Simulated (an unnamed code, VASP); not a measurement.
**Two plane-wave programs on HfB2**

Contents of INCAR:

```
SYSTEM = HfB2
ALGO = Normal
EDIFF = 1E-6
ENCUT = 520
GGA = PE
ISIF = 2
ISMEAR = 0
IVDW = 12
LASPH = .True.
LCHARG = .True.
LELF = .True.
LREAL = .False.
LVHAR = .True.
LWAVE = .False.
NBANDS = 15
NELM = 100
PREC = Accurate
SIGMA = 0.1
```

The input KPOINTS:

```
k-points
0
Gamma
  6 6 6
  0 0 0
```

Contents of POSCAR:

```
HfB2
1.0
    3.1326789900      0.0000000000      0.0000000000
   -1.5663394900      2.7129795600      0.0000000000
    0.0000000000      0.0000000000      3.4792139500
Hf B
1 2
Direct
    0.0000000000      0.0000000000      0.0000000000
    0.3333333400      0.6666666900      0.5000000000
    0.6666666900      0.3333333400      0.5000000000
```

Input for the unnamed code:

```yaml
crystal:
  lattice:
    - [3.13267899, 0.0, 0.0]
    - [-1.56633949, 2.71297956, 0.0]
    - [0.0, 0.0, 3.47921395]
  atoms:
    - { symbol: Hf, position: [0.0, 0.0, 0.0] }
    - { symbol: B, position: [0.33333334, 0.66666669, 0.5] }
    - { symbol: B, position: [0.66666669, 0.33333334, 0.5] }
basis:
  ecutwfc: 420
kpoints:
  mp_grid: { grid: [6, 6, 6] }
hamiltonian:
  xc: pbe
  dispersion: d3bj
scf:
  occupations: { method: gaussian, width: 0.1 }
  lower_state_search: "off"
output:
  forces: true
  stress: true
  eigenvalues: true
```

Alike in both runs: task single point; functional PBE; dispersion D3(BJ); k mesh 6 × 6 × 6; occupations gaussian, width 0.1 eV; no spin polarisation.

```csv
,VASP,unnamed code
version,VASP 6.6.1,unnamed code
potentials or method,"VASP PAW PBE potentials, release 64 (Hf_pv, B)","scalar-relativistic, plane waves, PAW"
plane-wave cutoff (eV),520,420
valence electrons in the cell,16,32
```

```tsv
	VASP	unnamed code	unnamed code less VASP
gap on the k mesh at the Fermi level (eV)	none	none	-
pressure (GPa)	-3.5	-3.2	+0.36
traceless stress, the component that is largest in VASP (GPa)	-1.86	-2.05	-0.192
```

A gap of «none» marks a metal or a gap that the smearing closes. VASP's potentials hold 16 valence electrons a cell and the unnamed code's 32, so a difference there can come from the potentials and not from the codes. The unnamed code's warnings: structure snapped to symmetry.

The k mesh is coarse, so the values compare programs but aren't converged. Neither program's run includes spin-orbit coupling.

Time and hardware:

- unnamed code: 1.9 s of wall time on 1 thread of an Arm Neoverse N1, started by `dft run input.yaml --threads 1 --pin off --max-ram 2048MiB --backend cpu --events-out ev --progress --plain --runs-dir out`.

Each time is that of a single run on a shared host, so it is rough. A time includes anything else that the run computed. The unnamed code was a development build.
